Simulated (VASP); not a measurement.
Crystal: VAsIO2.

```
CELL_PARAMETERS angstrom
5.29305 0.00000 0.00000
2.64652 -6.09967 0.00000
0.00000 0.00000 -5.17046
ATOMIC_POSITIONS crystal
I 0.74450 0.51100 0.75000
I 0.25550 0.48900 0.25000
O 0.24700 0.00000 0.00000
O 0.75300 0.00000 0.50000
O 0.75300 0.00000 0.00000
O 0.24700 0.00000 0.50000
V 0.40500 0.19000 0.75000
V 0.59500 0.81000 0.25000
As 0.07390 0.85220 0.75000
As 0.92610 0.14780 0.25000
```

| Item | Value |
| --- | --- |
| Program | VASP 6.6.1 |
| Task | relaxation of the atoms |
| Functional | r2SCAN |
| Potentials or basis | VASP PAW PBE potentials, release 64 (I, O, V_sv, As) |
| Cutoff | 520 eV |
| k mesh | 5 × 5 × 4 |
| Occupations | methfessel-paxton, width 0.0174 eV |
| Spin | no spin polarisation |

At the start: pressure -6.9 GPa; volume 16.69 Å³/atom.

**Question.** Where does the relaxation end?

**Answer.** Over 13 steps the energy falls by 52.3 meV/atom at a fixed cell; space group Cmcm (No. 63, to 0.1 Å) before and after.

The path:
```tsv
step	energy change (eV)	largest force (eV/Å)	pressure (GPa)
1	0.0000	1.4848	-6.89
2	-0.2082	0.9143	-4.91
3	-0.2561	0.9913	-3.27
4	-0.3777	0.6933	-3.07
5	-0.5132	0.1346	-2.25
6	-0.5161	0.1521	-2.10
7	-0.5162	0.1561	-2.07
8	-0.5215	0.0519	-1.86
9	-0.5215	0.0513	-1.85
10	-0.5220	0.0432	-1.93
11	-0.5222	0.0470	-2.01
12	-0.5227	0.0366	-1.99
13	-0.5235	0.0098	-1.91
```

Final structure:
```xyz
10
Lattice="5.2930 0.0000 0.0000 2.6465 -6.0997 0.0000 0.0000 0.0000 -5.1705" Properties=species:S:1:pos:R:3 pbc="T T T"
I     5.2930   -3.1898   -3.8778
I     2.6465   -2.9098   -1.2926
O     1.2605    0.0000    0.0000
O     4.0325    0.0000   -2.5852
O     4.0325    0.0000    0.0000
O     1.2605    0.0000   -2.5852
V     2.6465   -0.7861   -3.8778
V     5.2930   -5.3136   -1.2926
As    2.6465   -5.1097   -3.8778
As    5.2930   -0.9900   -1.2926
```

Caveat: the PAW data sets were made with another functional, which shifts forces and pressure a little; the run has no spin polarisation.

Run time: the r2SCAN relaxation behind this (10 atoms in its input) took 21 min on 4 MPI ranks of AMD EPYC 9R45 (Zen 5). Command: `mpirun -np 4 vasp_std > vasp.out`. The host was shared with other jobs, which can slow a run.
